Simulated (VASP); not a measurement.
Input of a VASP 6.6.1 run:

File INCAR:

```
SYSTEM = N
ALGO = Normal
EDIFF = 1E-6
ENCUT = 520
GGA = PE
GGA_COMPAT = .FALSE.
ISIF = 2
ISMEAR = -1
IVDW = 12
LASPH = .TRUE.
LCHARG = .TRUE.
LELF = .TRUE.
LREAL = .FALSE.
LVHAR = .TRUE.
LWAVE = .FALSE.
NBANDS = 78
NELM = 120
PREC = Accurate
SIGMA = 0.02
```

KPOINTS

```
k-points
0
G
  1 1 1
  0 0 0
```

File POSCAR:

```
N
1.0
    8.0342660000      0.0000000000      0.0000000000
    0.0000000000      8.0342660000      0.0000000000
    0.0000000000      0.0000000000      8.0342660000
N
24
Direct
    0.9689746394      0.8006331879      0.6052077439
    1.0507991645      0.9040029295      0.5714523268
    0.1928614263      0.4625438092      0.8145859248
    0.1450536987      0.4083011441      0.6964668583
    0.7487927335      0.4657675013      0.3999120766
    0.8121837141      0.3583401396      0.4502838218
    0.6449500178     -0.0784265794      0.1321838236
    0.6965664318     -0.0569311497      0.2593018454
    0.2675913394      0.0054640959      0.8516148208
    0.2424614769     -0.0289012089      0.9803509120
    0.8853204512      0.5517492202      0.0999842425
    0.9868978697      0.6429336544      0.1047886640
    0.5558566271      0.3893572854      0.0144879445
    0.5500689173      0.3023549382      0.1232844419
    0.0139527369      0.2635088258      0.1655782868
    0.0091109754      0.1353079423      0.2182277759
    0.4187190218      0.6533764254      0.2605589608
    0.2892734694      0.6895091599      0.2848051085
    0.3847520109      0.1338890199      0.4765463329
    0.3473870544      0.2655749760      0.4557852578
    0.7979944901      0.1030336810      0.7896552093
    0.7038352975      0.1760708446      0.7207254527
    0.5956113477      0.7392212307      0.6382661465
    0.5727467823      0.7986292712      0.7598329455
```

Potentials or basis: VASP PAW PBE potentials, release 64 (N).

The run is started by

```sh
$ cat potpaw_PBE.64/N/POTCAR > POTCAR
$ mpirun -np 1 vasp_gam > vasp.out
```

Estimate the dispersion energy per atom.

-0.058 eV.

Estimate the largest force.

5.452 eV/Å.

Estimate the pressure.

2.8 GPa.

Forces in eV/Å, atoms in the order of the input:
```
N   -1.808 -2.473  0.751
N    1.867  2.375 -0.901
N    0.076  0.032  0.053
N   -0.174  0.049  0.072
N   -2.649  4.395 -1.840
N    2.588 -4.265  2.087
N    0.208  0.102  0.456
N   -0.190 -0.105 -0.367
N    0.747  1.057 -3.627
N   -0.659 -1.027  3.680
N   -1.898 -1.212 -0.331
N    1.709  1.813 -0.067
N   -0.116 -0.726  0.812
N   -0.006  0.694 -0.983
N    0.307 -0.646  0.049
N    0.038  0.161 -0.071
N    2.304 -0.673 -0.460
N   -2.312  0.687  0.638
N    0.026 -0.103 -0.007
N    0.086 -0.009 -0.124
N    0.751 -0.451  0.580
N   -0.763  0.482 -0.369
N    0.180 -0.740 -1.439
N   -0.311  0.586  1.407
```

Caveat: the k points lie up to 0.78 Å⁻¹ apart; the standard files for N, O and F lose accuracy on very short bonds; the atoms stand as in a frame of molecular dynamics.

The PBE+D3(BJ) single point behind this (24 atoms in its input) took 97 s of wall time on one MPI rank of Intel Xeon (Emerald Rapids). The host was shared with other jobs, which can slow a run.
